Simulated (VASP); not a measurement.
# K2HgSe2O: single point with PBE+D3(BJ)

The system is K2HgSe2O.

```
K Hg Se O
1.0
    12.14303    0.00000    0.00000
     0.00000    7.87356    0.00000
    -0.37465    0.00000    7.51780
K Hg Se O
8 4 8 4
Direct
  0.87987 0.51355 0.75203
  0.07812 0.09028 0.74544
  0.10527 0.42720 0.24771
  0.87272 0.94338 0.21653
  0.34778 0.87250 0.05424
  0.60044 0.25929 0.50102
  0.68281 0.19572 0.05117
  0.33486 0.72084 0.51487
  0.64955 0.79789 0.61747
  0.33592 0.34220 0.88970
  0.33628 0.21538 0.40016
  0.66773 0.64809 0.09504
  0.82557 0.95722 0.75982
  0.16387 0.52482 0.84515
  0.16514 0.02353 0.32583
  0.82512 0.46175 0.28915
  0.58882 0.89961 0.29172
  0.43759 0.43894 0.21517
  0.41485 0.08456 0.71674
  0.58467 0.53870 0.79796
  0.94708 0.55474 0.39453
  0.13712 0.10063 0.02962
  0.09283 0.37084 0.59275
  0.91027 0.80072 0.95676
```

```json
{"Program": "VASP 6.6.1", "Task": "single point", "Functional": "PBE", "Dispersion": "D3(BJ)", "Potentials or basis": "VASP PAW PBE potentials, release 64 (K_sv, Hg, Se, O)", "Cutoff": "520 eV", "k mesh": "1 × 1 × 1", "Occupations": "fermi-dirac, width 0.05 eV", "Spin": "no spin polarisation"}
```

```json
{
  "Pressure": "-1.8 GPa",
  "Largest force": "3.952 eV/Å",
  "Dispersion energy per atom": "-0.223 eV"
}
```

Forces in eV/Å, atoms in the order of the input:
```
K    0.602  0.263 -0.222
K    0.047 -0.483 -0.711
K   -0.077 -0.150 -0.007
K    0.600 -0.088  1.013
K   -0.266 -0.004 -0.163
K    0.514  0.121  0.037
K   -0.346  0.237 -0.480
K    0.039 -0.188  0.267
Hg   0.037  0.020 -0.175
Hg   0.061 -0.297  0.141
Hg  -0.146  0.031  0.054
Hg   0.414 -0.022  0.573
Se   1.142 -1.243  1.773
Se  -0.690 -0.958 -2.531
Se  -0.299  0.484 -2.678
Se   0.276 -0.205  0.065
Se  -0.119  0.026  0.196
Se  -0.437 -0.182  0.033
Se   0.091  0.065  0.137
Se  -0.300  0.059 -0.263
O   -1.513  0.379 -0.301
O    0.659 -0.604  3.849
O    1.268  1.611  2.283
O   -1.556  1.130 -2.891
```

Stress tensor (GPa, compression positive):
```
-1.23  0.13 -0.29
 0.13 -1.33  0.32
-0.29  0.32 -2.93
```

Levels at points of the mesh, in eV from the Fermi level:
| k point | band 93 | band 94 | band 95 | band 96 | band 97 | band 98 | band 99 | band 100 |
| --- | --- | --- | --- | --- | --- | --- | --- | --- |
| (0.00, 0.00, 0.00) | -0.86 | -0.74 | -0.34 | -0.28 | 0.27 | 0.40 | 0.49 | 0.88 |

Wall time 3.4 min on 1 thread of Intel(R) Xeon(R) Processor (Emerald Rapids) (shared host), peak memory 0.66 GiB.

Caveat: the k points lie up to 0.84 Å⁻¹ apart, too coarse for converged energies, forces and pressures; spin-orbit coupling is left out, which moves the levels of the heavy elements; forces of over 1 eV/Å act on the atoms, so gaps and moduli don't describe the material at rest.
